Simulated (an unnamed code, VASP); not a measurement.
BN: VASP beside the unnamed code

Contents of POSCAR:

```
BN
1.0
   -0.0541444127      1.8048137558      1.8048137558
    1.8048137558     -0.0541444127      1.8048137558
    1.7506693431      1.7506693431      0.0000000000
B N
1 1
Direct
    0.0000000000      0.0000000000      0.0000000000
    0.7500000000      0.7500000000      0.7500000000
```

The input INCAR.step1:

```
PREC = Accurate
ENCUT = 1460
ISMEAR = 0
SIGMA = 0.05
LREAL = F
LASPH = T
NELM = 120
NBANDS = 11
GGA = PE
ALGO = Normal
EDIFF = 1E-5
LWAVE = T
LCHARG = F
GGA_COMPAT = F
```

File INCAR.step2:

```
PREC = Accurate
ENCUT = 1460
EDIFF = 1E-6
ISMEAR = 0
SIGMA = 0.05
LREAL = F
LASPH = T
NELM = 120
ALGO = Normal
ISIF = 2
LWAVE = F
LCHARG = F
METAGGA = R2SCAN
LMIXTAU = T
NBANDS = 11
ISTART = 1
GGA_COMPAT = F
```

File KPOINTS:

```
regular mesh
0
Gamma
  12 12 12
```

Input for the unnamed code:

```yaml
crystal:
  lattice:
    - [-0.0541444127, 1.8048137558, 1.8048137558]
    - [1.8048137558, -0.0541444127, 1.8048137558]
    - [1.7506693431, 1.7506693431, 0.0]
  atoms:
    - { symbol: B, position: [0.0, 0.0, 0.0] }
    - { symbol: "N", position: [0.75, 0.75, 0.75] }
basis:
  ecutwfc: 500
kpoints:
  mp_grid: { grid: [12, 12, 12] }
hamiltonian:
  xc: r2scan
scf:
  occupations: { method: gaussian, width: 0.05 }
output:
  forces: true
  stress: true
  eigenvalues: true
```

Change from the starting cell: strain -0.0600 x Voigt [0, 0, 0, 0, 0, 1], atoms carried along.

Alike in both runs: task single point; functional r2SCAN; k mesh 12 × 12 × 12; occupations gaussian, width 0.05 eV; no spin polarisation.

```csv
,VASP,unnamed code
version,VASP 6.6.1,unnamed code
potentials or method,"VASP PAW PBE potentials, release 64 (B_h, N_h)","scalar-relativistic, plane waves, PAW"
plane-wave cutoff (eV),1460,500
valence electrons in the cell,8,8
```

```csv
,VASP,unnamed code,unnamed code less VASP
gap on the k mesh at the Fermi level (eV),4.64,4.65,+0.006
least direct gap on the mesh (eV),8.64,8.66,+0.018
pressure (GPa),1.3,1.8,+0.46
"traceless stress, the component that is largest in VASP (GPa)",28.23,28.19,-0.042
rms of the force components (eV/Å),0.030,0.030,-0.0006
```

VASP's potentials were made for PBE, not for r2SCAN. Atom by atom the forces differ by 0.001 eV/Å (rms over components).

Run times:

- unnamed code: 2.6 s of wall time on 1 thread of an Intel Xeon 6975P-C (Granite Rapids), started by `dft run input.yaml --threads 1 --pin off --max-ram 2560MiB --backend cpu --events-out ev --progress --plain --runs-dir out`.

Each time is that of a single run on a host shared with other jobs, which can slow it. A time includes anything else that the run computed. The unnamed code was a development build.
